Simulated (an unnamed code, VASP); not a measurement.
## One calculation of InSe2, two programs

```xyz
6
Lattice="3.8326 0.0000 0.0000 0.0000 3.8326 0.0000 0.0000 0.0000 9.3391" Properties=species:S:1:pos:R:3 pbc="T T T"
In    0.2647    1.9163    6.5853
In    2.1810    0.0000    2.7538
Se    0.2151    1.9163    3.4274
Se    2.1314    0.0000    5.9117
Se   -0.6000    0.0000    0.0720
Se    1.3163    1.9163   -0.0720
```

Change from the starting cell: mode 1 frozen in at +0.072 Å and mode 2 at -0.600 Å (largest displacements).

Alike in both runs: task single point; functional PBEsol; k mesh 10 × 10 × 4; occupations gaussian, width 0.15 eV; no spin polarisation.

```csv
,VASP,unnamed code
version,VASP 6.6.1,unnamed code
potentials or method,"VASP PAW PBE potentials, release 64 (In_d, Se)","scalar-relativistic, plane waves, PAW"
plane-wave cutoff (eV),500,420
valence electrons in the cell,50,90
```

```csv
,VASP,unnamed code,unnamed code less VASP
gap on the k mesh at the Fermi level (eV),none,none,-
pressure (GPa),1.0,0.9,-0.10
"traceless stress, the component that is largest in VASP (GPa)",-0.98,-1.01,-0.021
rms of the force components (eV/Å),0.107,0.107,+0.0006
```

VASP's potentials were made for PBE, not for PBEsol, and the unnamed code warns of the same on its side. Atom by atom the forces differ by 0.002 eV/Å (rms over components). A gap of «none» marks a metal or a gap that the smearing closes. VASP's potentials hold 50 valence electrons a cell and the unnamed code's 90, so a difference there can come from the potentials and not from the codes.

Cost of the runs:

|  | VASP | unnamed code |
| --- | --- | --- |
| wall time | not given | 24 s |
| run on | 1 core | 4 threads |
| processor | virtual AMD Turin | Arm Neoverse V2 |
| launch command | `mpirun -np 1 vasp_std > vasp.out` | `dft run input.yaml --threads 4 --pin off --max-ram 8192MiB --backend cpu --events-out ev --progress --plain --runs-dir out` |

Each time is that of a single run on a host shared with other jobs, which can slow it. A run may also have computed things that aren't shown. The unnamed code was a development build. These times show the scale of the cost.
